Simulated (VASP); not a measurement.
A run of VASP 6.6.1:

The input INCAR:

```
SYSTEM = Te2As
  PREC = Accurate
  ENCUT = 500
  EDIFF = 1E-7
  ISMEAR = 0
  SIGMA = 0.2
  LREAL = .FALSE.
  LASPH = .TRUE.
  NELM = 120
  ALGO = Normal
  ISIF = 3
  LWAVE = .FALSE.
  LCHARG = .FALSE.
  GGA = PE
  IBRION = 2
  NSW = 36
  EDIFFG = -0.08
  GGA_COMPAT = .FALSE.
  NELMIN = 4
```

KPOINTS

```
Automatic mesh
0
G
  5 5 3
  0 0 0
```

Contents of POSCAR:

```
Te2As
1.0
    4.0359163300      0.0000000000      0.0000000000
    0.0000000000      4.0359163300      0.0000000000
    0.0000000000      0.0000000000      5.9843660500
Te As
2 1
Direct
    0.5000000000      0.0000000000      0.7777620000
    0.0000000000      0.5000000000      0.2222380000
    0.0000000000      0.0000000000      0.5000000000
```

Potentials or basis: VASP PAW PBE potentials, release 64 (Te, As).

Run with:

```bash
$ cat potpaw_PBE.64/Te/POTCAR potpaw_PBE.64/As/POTCAR > POTCAR
$ mpirun -np 1 vasp_std > vasp.out
```

Hardware: 1 thread of Intel Xeon 8481C, on a shared host.

**Question.** Estimate the wall time of this run.

**Answer.** It took 2.2 min on 1 thread of Intel Xeon 8481C, with other jobs on the host, peak memory 0.21 GiB. Counts: scf iterations 84, k points 12, ion steps 9.
